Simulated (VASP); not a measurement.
# MgZn3Se3S (R-3m) in VASP: single point with PBE

Aim: the single point of MgZn3Se3S with PBE.

All numbers are computed with VASP 6.6.1; they aren't measurements. Logs are shortened: lines on timing, memory, paths and dates and some standing lists are left out, and cuts for length are marked.

## (1) The cell of the first run

The structure is trigonal, space group R-3m (No. 166). The conventional cell has a = 5.482 Å, b = 5.482 Å, c = 18.654 Å, α = 90.00°, β = 90.00°, γ = 120.00°. Within 3.6 Å of Mg (site symmetry -3m) lie 6 Se at 2.74 Å and 6 Zn at 3.49 Å. Within 3.6 Å of Zn (site symmetry 2/m) lie 4 Zn at 2.74 Å and 2 S at 2.74 Å and 2 Mg at 3.49 Å and 4 Se at 3.49 Å. Within 3.6 Å of Se (site symmetry 2/m) lie 4 Se at 2.74 Å and 2 Mg at 2.74 Å and 2 S at 3.49 Å and 4 Zn at 3.49 Å. Within 3.6 Å of S (site symmetry -3m) lie 6 Zn at 2.74 Å and 6 Se at 3.49 Å.

The cell was generated, and may not be a known phase.

## (2) Single point, PBE

INCAR

```
PREC = Accurate
ENCUT = 600
EDIFF = 1E-6
ISMEAR = 0
SIGMA = 0.15
LREAL = F
LASPH = T
NELM = 120
ALGO = Normal
ISIF = 2
LWAVE = F
LCHARG = T
GGA = PE
LELF = T
LVHAR = T
NBANDS = 41
GGA_COMPAT = F
```

KPOINTS

```
Automatic mesh
0
Gamma
  2 2 2
```

POSCAR

```
MgZn3Se3S
1.0
    2.7409396893      1.5824822674      6.2179093153
   -2.7409396893      1.5824822674      6.2179093153
    0.0000000000     -3.1649645348      6.2179093153
Mg Zn Se S
1 3 3 1
Direct
    0.5000000000      0.5000000000      0.5000000000
    0.5000000000      0.5000000000      0.0000000000
    0.0000000000      0.5000000000      0.5000000000
    0.5000000000      0.0000000000      0.5000000000
    0.0000000000      0.0000000000      0.5000000000
    0.5000000000      0.0000000000      0.0000000000
    0.0000000000      0.5000000000      0.0000000000
    0.0000000000      0.0000000000      0.0000000000
```

Potentials or basis: VASP PAW PBE potentials, release 64 (Mg, Zn, Se, S).

Command:

```sh
$ cat potpaw_PBE.64/Mg/POTCAR potpaw_PBE.64/Zn/POTCAR potpaw_PBE.64/Se/POTCAR potpaw_PBE.64/S/POTCAR > POTCAR
$ mpirun -np 1 vasp_std > vasp.out
```

OUTCAR:

```text
PREC = Accurate
   ENCUT = 600
   EDIFF = 1E-6
   ISMEAR = 0
   LREAL = F
   LASPH = T
   NELM = 120
   ISIF = 2
   GGA = PE

 ion  position               nearest neighbor table
   1  0.500  0.500  0.500-   6 2.74   7 2.74   6 2.74   7 2.74   5 2.74   5 2.74
   2  0.500  0.500  0.000-   3 2.74   4 2.74   4 2.74   3 2.74   8 2.74   8 2.74
   3  0.000  0.500  0.500-   2 2.74   8 2.74   8 2.74   2 2.74   4 2.74   4 2.74
   4  0.500  0.000  0.500-   2 2.74   8 2.74   2 2.74   8 2.74   3 2.74   3 2.74
   5  0.000  0.000  0.500-   6 2.74   7 2.74   7 2.74   6 2.74   1 2.74   1 2.74
   6  0.500  0.000  0.000-   1 2.74   5 2.74   1 2.74   5 2.74   7 2.74   7 2.74
   7  0.000  0.500  0.000-   1 2.74   5 2.74   5 2.74   1 2.74   6 2.74   6 2.74
   8  0.000  0.000  0.000-   3 2.74   4 2.74   3 2.74   4 2.74   2 2.74   2 2.74

  LATTYP: Found a trigonal (rhomboedric) cell.
 ALAT       =     6.9770621869
 COS(alpha) =     0.6913375728

  Lattice vectors:

 A1 = (   2.7409396893,   1.5824822674,   6.2179093153)
 A2 = (  -2.7409396893,   1.5824822674,   6.2179093153)
 A3 = (   0.0000000000,  -3.1649645348,   6.2179093153)

Analysis of symmetry for initial positions (statically):
=====================================================================
 Subroutine PRICEL returns:
 Original cell was already a primitive cell.

 Routine SETGRP: Setting up the symmetry group for a
 trigonal (rhombohedral) supercell.

 Subroutine GETGRP returns: Found 12 space group operations
 (whereof 12 operations were pure point group operations)
 out of a pool of 12 trial point group operations.

The static configuration has the point symmetry D_3d.

Analysis of symmetry for dynamics (positions and initial velocities):
=====================================================================
 Subroutine PRICEL returns:
 Original cell was already a primitive cell.

 Routine SETGRP: Setting up the symmetry group for a
 trigonal (rhombohedral) supercell.

 Subroutine GETGRP returns: Found 12 space group operations
 (whereof 12 operations were pure point group operations)
 out of a pool of 12 trial point group operations.

The dynamic configuration has the point symmetry D_3d.

 Subroutine INISYM returns: Found 12 space group operations
 (whereof 12 operations are pure point group operations),
 and found     1 'primitive' translations

----------------------------------------------------------------------------------------

                                     Primitive cell

  volume of cell :     161.8207

  direct lattice vectors                    reciprocal lattice vectors
     2.740939689  1.582482267  6.217909315     0.182419191  0.105319769  0.053608587
    -2.740939689  1.582482267  6.217909315    -0.182419191  0.105319769  0.053608587
     0.000000000 -3.164964535  6.217909315     0.000000000 -0.210639538  0.053608587

  length of vectors
     6.977062187  6.977062187  6.977062187     0.217354309  0.217354309  0.217354309

  position of ions in fractional coordinates (direct lattice)
     0.500000000  0.500000000  0.500000000
     0.500000000  0.500000000  0.000000000
     1.000000000  0.500000000  0.500000000
     0.500000000  1.000000000  0.500000000
     0.000000000  0.000000000  0.500000000
     0.500000000  1.000000000  0.000000000
     1.000000000  0.500000000  0.000000000
     0.000000000  0.000000000  0.000000000

  ion indices of the primitive-cell ions
   primitive index   ion index
                 1           1
                 2           2
                 3           3
                 4           4
                 5           5
                 6           6
                 7           7
                 8           8

----------------------------------------------------------------------------------------

 KPOINTS: Automatic mesh

Automatic generation of k-mesh.
 Grid dimensions read from file:
 generate k-points for:    2    2    2

 Generating k-lattice:

  Cartesian coordinates                     Fractional coordinates (reciprocal lattice)
     0.091209595  0.052659884  0.026804294     0.500000000 -0.000000000  0.000000000
    -0.091209595  0.052659884  0.026804294    -0.000000000  0.500000000  0.000000000
     0.000000000 -0.105319769  0.026804294     0.000000000  0.000000000  0.500000000

  Length of vectors
     0.108677154  0.108677154  0.108677154

  Shift w.r.t. Gamma in fractional coordinates (k-lattice)
     0.000000000  0.000000000  0.000000000

 Subroutine IBZKPT returns following result:
 ===========================================

 Found      4 irreducible k-points:

 Following reciprocal coordinates:
            Coordinates               Weight
  0.000000  0.000000  0.000000      1.000000
  0.500000  0.000000  0.000000      3.000000
  0.500000  0.500000  0.000000      3.000000
  0.500000  0.500000  0.500000      1.000000
   k-points           NKPTS =      4   k-points in BZ     NKDIM =      4   number of bands    NBANDS=     41
   number of dos      NEDOS =    301   number of ions     NIONS =      8
   total plane-waves  NPLWV = 175616
   dimension x,y,z NGX =    56 NGY =   56 NGZ =   56
   dimension x,y,z NGXF=   112 NGYF=  112 NGZF=  112
   ions per type =               1   3   3   1
   NGX,Y,Z   is equivalent  to a cutoff of  13.34, 13.34, 13.34 a.u.
   NGXF,Y,Z  is equivalent  to a cutoff of  26.69, 26.69, 26.69 a.u.
 SYSTEM =  unknown system
   PREC   = accura    normal or accurate (medium, high low for compatibility)
   ISTART =      0    job   : 0-new  1-cont  2-samecut
   ICHARG =      2    charge: 1-file 2-atom 10-const
   ISPIN  =      1    spin polarized calculation?
   LNONCOLLINEAR =      F non collinear calculations
   LSORBIT =      F    spin-orbit coupling
   LASPH  =      T    aspherical Exc in radial PAW
   ENCUT  =  600.0 eV  44.10 Ry    6.64 a.u.  13.93 13.93 13.93*2*pi/ulx,y,z
   NELM   =    120;   NELMIN=  2; NELMDL= -5     # of ELM steps
   EDIFF  = 0.1E-05   stopping-criterion for ELM
   LREAL  =      F    real-space projection
   EDIFFG = 0.1E-04   stopping-criterion for IOM
   NSW    =      0    number of steps for IOM
   IBRION =     -1    ionic relax: 0-MD 1-quasi-New 2-CG
   NFREE  =      0    steps in history (QN), initial steepest desc. (CG)
   ISIF   =      2    stress and relaxation
   ISYM   =      2    0-nonsym 1-usesym 2-fastsym
   POTIM  = 0.5000    time-step for ionic-motion
   TEBEG  =    0.0;   TEEND  =   0.0 temperature during run
   PSTRESS=    0.0 pullay stress
   NELECT =      62.0000    total number of electrons
   NUPDOWN=      -1.0000    fix difference up-down
   EMIN   =  10.00;   EMAX   =-10.00  energy-range for DOS
   EFERMI =   0.00;   METHOD = LEGACY
   ISMEAR =     0;   SIGMA  =   0.15  broadening in eV -4-tet -1-fermi 0-gaus
   EFERMI_NEDOS =   21; number of points for ismear=-14 and -15
   IALGO  =     38    algorithm
   IMIX   =      4    mixing-type and parameters
     AMIX     =   0.40;   BMIX     =  1.00
     AMIX_MAG =   1.60;   BMIX_MAG =  1.00
  volume/ion in A,a.u.               =      20.23       136.50
  Fermi-wavevector in a.u.,A,eV,Ry     =   1.189033  2.246947 19.235924  1.413801
  Thomas-Fermi vector in A             =   2.325150
   LORBIT       =      0    0 simple, 1 ext, 2 COOP (PROOUT), +10 PAW based schemes
   GGA     = PE    functional components
   LHFCALC =     F    Hartree Fock is set to
   AEXX    =    0.0000 exact exchange contribution
   IVDW    =     0    specifies the selected vdW correction
   LEPSILON=     F    determine dielectric tensor
   LRPA    =     F    only Hartree local field effects (RPA)
 non-spin polarized calculation
 Gauss-broadening in eV      SIGMA  =   0.15
  energy-cutoff  :      600.00
  volume of cell :      161.82
 maximum number of plane-waves:      5406
 NGX is ok and might be reduce to    56

 number of electron      62.0000025 magnetization

 Free energy of the ion-electron system (eV)
  ---------------------------------------------------
  ext. energy  EPLUGINS =         0.00000000
  ---------------------------------------------------
  free energy    TOTEN  =       -19.16389085 eV

  energy without entropy =      -19.10601205  energy(sigma->0) =      -19.13495145

 E-fermi :   3.3560     XC(G=0):  -9.9798

 val. band max:        3.2335895058   @ k =   0.0000   0.0000   0.0000
 cond. band min:       3.4792439351   @ k =   0.5000   0.5000   0.5000
 fundamental gap:      0.2456544293
 Fermi energy:         3.3560360117

 k-point     1 :       0.0000    0.0000    0.0000
  band No.  band energies     occupation
      1     -11.3829      2.00000
      2      -9.3920      2.00000
      3      -7.6468      2.00000
      4      -7.6468      2.00000
      5      -4.7093      2.00000
      6      -4.3551      2.00000
[... 33 lines left out ...]
     40       9.3082      0.00000
     41       9.5249      0.00000

 k-point     2 :       0.5000    0.0000    0.0000
  band No.  band energies     occupation
      1     -10.5073      2.00000
      2      -9.5145      2.00000
      3      -9.2109      2.00000
      4      -7.8376      2.00000
      5      -4.5094      2.00000
      6      -4.3069      2.00000
[... 33 lines left out ...]
     40       8.4959      0.00000
     41       9.1168      0.00000

 k-point     3 :       0.5000    0.5000    0.0000
  band No.  band energies     occupation
      1     -10.4325      2.00000
      2      -9.6720      2.00000
      3      -9.1385      2.00000
      4      -7.8508      2.00000
      5      -4.5143      2.00000
      6      -4.3074      2.00000
[... 33 lines left out ...]
     40       8.2770      0.00000
     41       9.3244      0.00000

 k-point     4 :       0.5000    0.5000    0.5000
  band No.  band energies     occupation
      1     -11.3133      2.00000
      2      -9.5344      2.00000
      3      -7.6454      2.00000
      4      -7.6454      2.00000
      5      -4.7206      2.00000
      6      -4.3562      2.00000
[... 33 lines left out ...]
     40       8.0326      0.00000
     41       9.7851      0.00000

------------------------ aborting loop because EDIFF is reached ----------------------------------------

  FORCE on cell =-STRESS in cart. coord.  units (eV):
  Direction    XX          YY          ZZ          XY          YZ          ZX
  --------------------------------------------------------------------------------------
  -------------------------------------------------------------------------------------
  Total        0.5367974      0.5367974      0.3394034      0.0000000     -0.0000000      0.0000000
  in kB        5.3148012      5.3148012      3.3604141      0.0000000     -0.0000000      0.0000000
  external PRESSURE =       4.6633388 kB  Pullay stress =       0.0000000 kB

 VOLUME and BASIS-vectors are now :
 -----------------------------------------------------------------------------
  energy-cutoff  :      600.00
  volume of cell :      161.82
      direct lattice vectors                 reciprocal lattice vectors
     2.740939689  1.582482267  6.217909315     0.182419191  0.105319769  0.053608587
    -2.740939689  1.582482267  6.217909315    -0.182419191  0.105319769  0.053608587
     0.000000000 -3.164964535  6.217909315     0.000000000 -0.210639538  0.053608587

 POSITION                                       TOTAL-FORCE (eV/Angst)
 -----------------------------------------------------------------------------------
      0.00000      0.00000      9.32686        -0.000000      0.000000      0.000000
      0.00000      1.58248      6.21791        -0.000000     -0.000000      0.000000
     -1.37047     -0.79124      6.21791        -0.000000      0.000000     -0.000000
      1.37047     -0.79124      6.21791         0.000000     -0.000000     -0.000000
      0.00000     -1.58248      3.10895        -0.000000     -0.000000      0.000000
      1.37047      0.79124      3.10895        -0.000000      0.000000      0.000000
     -1.37047      0.79124      3.10895         0.000000      0.000000      0.000000
      0.00000      0.00000      0.00000        -0.000000      0.000000      0.000000
 -----------------------------------------------------------------------------------
    total drift:                               -0.000000     -0.000000      0.000000

  FREE ENERGIE OF THE ION-ELECTRON SYSTEM (eV)
  ---------------------------------------------------
  free  energy   TOTEN  =       -19.1638908502 eV

  energy  without entropy=      -19.1060120514  energy(sigma->0) =      -19.13495145
```

Wall time 2 min (1 thread of Intel Xeon 8481C, shared host); peak memory 0.43 GiB.

Results:

```yaml
Free_energy: -19.1639 eV
Pressure: 0.5 GPa
Band_gap_on_the_k_mesh: zero (bands 31 and 32 overlap by 0.25 eV)
```

Caveat: the k points lie up to 0.68 Å⁻¹ apart; semilocal functionals underestimate gaps, and a narrow one can read as zero.

The gap in the log of VASP goes by the Fermi energy; the results here count the filled bands.